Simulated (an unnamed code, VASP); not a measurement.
# TaPb in VASP and in the unnamed code

```
CELL_PARAMETERS angstrom
0.00000 3.04952 3.04952
3.04952 0.00000 3.04952
3.04952 3.04952 0.00000
ATOMIC_POSITIONS crystal
Ta 0.50000 0.50000 0.50000
Pb 0.00000 0.00000 0.00000
```

Alike in both runs: task relaxation of cell and atoms; functional PBE; k mesh 6 × 6 × 6; occupations gaussian, width 0.1 eV; no spin polarisation.

|  | VASP | unnamed code |
| --- | --- | --- |
| version | VASP 6.6.1 | unnamed code |
| potentials or method | VASP PAW PBE potentials, release 64 (Ta_pv, Pb_d), cutoff 600 eV | scalar-relativistic, plane waves, PAW |
| valence electrons in the cell | 25 | 27 |

|  | VASP | unnamed code | unnamed code less VASP |
| --- | --- | --- | --- |
| gap on the k mesh at the Fermi level, each at its own relaxed structure (eV) | none | none | - |
| relaxed volume (Å³/atom) | 24.01 | 23.99 | -0.014 |
| relaxed cell length with the largest relative difference (Å) | 4.080 | 4.079 | -0.0008 |

A gap of «none» marks a metal or a gap that the smearing closes. VASP's potentials hold 25 valence electrons a cell and the unnamed code's 27, so a difference there can come from the potentials and not from the codes.

Spin-orbit coupling is off throughout. Noted on VASP's run: the volume moved by over 15 %.

Cost of the runs:

- unnamed code: 4.3 s of wall time on 1 thread of an Intel Xeon Platinum 8488C (Sapphire Rapids), started by `dft run input.yaml --threads 1 --pin off --max-ram 2560MiB --backend cpu --events-out ev --progress --plain --runs-dir out`.

Each time is that of a single run on a shared host, so it is rough. The unnamed code's time covers its whole relaxation, of 5 steps. The unnamed code was a development build.
